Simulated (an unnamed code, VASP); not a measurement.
## MnCu: VASP beside the unnamed code

```
CELL_PARAMETERS angstrom
-1.88524 -1.88524 -3.69301
-1.88524 -3.69301 -1.88524
-3.69301 -1.88524 -1.88524
ATOMIC_POSITIONS crystal
Mn 0.00000 0.00000 0.00000
Cu 0.50000 0.50000 0.50000
```

Alike in both runs: functional PBE; k mesh 18 × 18 × 18; occupations gaussian, width 0.1 eV; collinear spin.

The unnamed code relaxed the structure, and its values are those at the end. VASP's run is a single point on that final structure, the one shown.

|  | VASP | unnamed code |
| --- | --- | --- |
| version | VASP 6.6.1 | unnamed code |
| potentials or method | VASP PAW PBE potentials, release 64 (Mn_pv, Cu) | scalar-relativistic, plane waves, PAW |
| plane-wave cutoff (eV) | 600 | 420 |
| valence electrons in the cell | 24 | 34 |

The unnamed code gave:

* gap on the k mesh at the Fermi level (eV): none
* pressure (GPa): 0.0
* net moment per atom (μB): 1.30
* size of the moment on the site where the two differ most (μB): 2.42

Task: Estimate VASP's values.

Result: gap on the k mesh at the Fermi level (eV): none; pressure (GPa): 0.6; net moment per atom (μB): 1.31; size of the moment on the site where the two differ most (μB): 2.48.

Site moments also hang on the region over which each program counts them. A gap of «none» marks a metal or a gap that the smearing closes. VASP's potentials hold 24 valence electrons a cell and the unnamed code's 34, so a difference there can come from the potentials and not from the codes.

Time and hardware:

|  | VASP | unnamed code |
| --- | --- | --- |
| wall time | not given | 114 s |
| run on | 1 core | 1 thread |
| processor | Intel Xeon 6975P-C (Granite Rapids) | Arm Neoverse V2 |
| launch command | `mpirun -np 1 vasp_std > vasp.out` | `dft run input.yaml --threads 1 --pin off --max-ram 2560MiB --backend cpu --events-out ev --progress --plain --runs-dir out` |

Each run was timed once on a host shared with other jobs, which can slow it. The unnamed code's time covers its whole relaxation, of 2 steps. The unnamed code was a development build. These times show the scale of the cost.
